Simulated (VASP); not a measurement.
A run of VASP 6.6.1:

The input INCAR:

```
PREC = Accurate
ENCUT = 600
EDIFF = 1E-6
ISMEAR = 0
SIGMA = 0.05
LREAL = F
LASPH = T
NELM = 120
ALGO = Normal
ISIF = 2
LWAVE = F
LCHARG = T
GGA = PE
LELF = T
LVHAR = T
NBANDS = 15
GGA_COMPAT = F
```

The input KPOINTS:

```
Automatic mesh
0
Gamma
  10 10 10
```

File POSCAR:

```
FrF
1.0
    3.9383599308      0.0000000000      0.0000000000
    0.0000000000      3.9383599308      0.0000000000
    0.0000000000      0.0000000000      3.9383599308
Fr F
1 1
Direct
    0.0000000000      0.0000000000      0.0000000000
    0.5000000000      0.5000000000      0.5000000000
```

Potentials or basis: VASP PAW PBE potentials, release 64 (Fr_sv, F).

Command:

```sh
$ cat potpaw_PBE.64/Fr_sv/POTCAR potpaw_PBE.64/F/POTCAR > POTCAR
$ mpirun -np 1 vasp_std > vasp.out
```

Hardware: 1 thread of Intel(R) Xeon(R) 6975P-C (Granite Rapids), with other jobs on the host.

**Question.** How long does it take, and how much memory?

**Answer.** Run time: 22 s on 1 thread of Intel(R) Xeon(R) 6975P-C (Granite Rapids), on a shared host, peak memory 0.23 GiB. Counts: scf iterations 14, k points 56.
